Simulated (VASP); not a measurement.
Runs of VASP 6.6.1 on InAs. The structure is that of space group F-43m (No. 216), or close to it. The cells are those of the table. 

```tsv
level	potentials or basis	cell	gap on the mesh (eV)	pressure (GPa)
BLYP	VASP PAW PBE potentials, release 64 (In_d, As)	a = 4.436 Å, angles 60.0°, 2 atoms	none	(a)
LDA	VASP PAW LDA potentials, release 64 (In_d, As)	a = 4.234 Å, angles 60.0°, 2 atoms	none	1.4
PBEsol	VASP PAW PBE potentials, release 64 (In_d, As)	a = 4.288 Å, angles 60.0°, 2 atoms	none	(b)
BLYP	VASP PAW PBE potentials, release 64 (In_d, As)	a = 4.406 Å, angles 60.0°, 2 atoms	none	1.9
BLYP	VASP PAW PBE potentials, release 64 (In_d, As)	a = 4.525 Å, angles 60.0°, 2 atoms	none	-1.3
```

Alike in all rows: task single point; no spin polarisation; k mesh 6 × 6 × 6; cutoff (eV) 520; smearing gaussian 0.05 eV.

Problem. Fill in the values left out.

Solution. (a) 0.9; (b) 0.8.

Caveats: spin-orbit coupling is left out, which moves the levels of the heavy elements; the PAW data sets were made with another functional, which shifts forces and pressure a little (some runs).

A k mesh can miss the band edges, and the runs leave out spin-orbit coupling on As, In.

A gap of «none» marks levels without a gap at the run's occupations.

Wall-clock times with 2 atoms in the input: LDA single point, 14 s; PBEsol single point, 17 s; BLYP single point (3 runs), 19 to 26 s each. They ran on one MPI rank of AMD EPYC 9R14 (Zen 4) or Intel Xeon 6975P-C (Granite Rapids). Launch command: `mpirun -np 1 vasp_std > vasp.out`. Each time covers all that its run computed. The hosts were shared with other jobs.
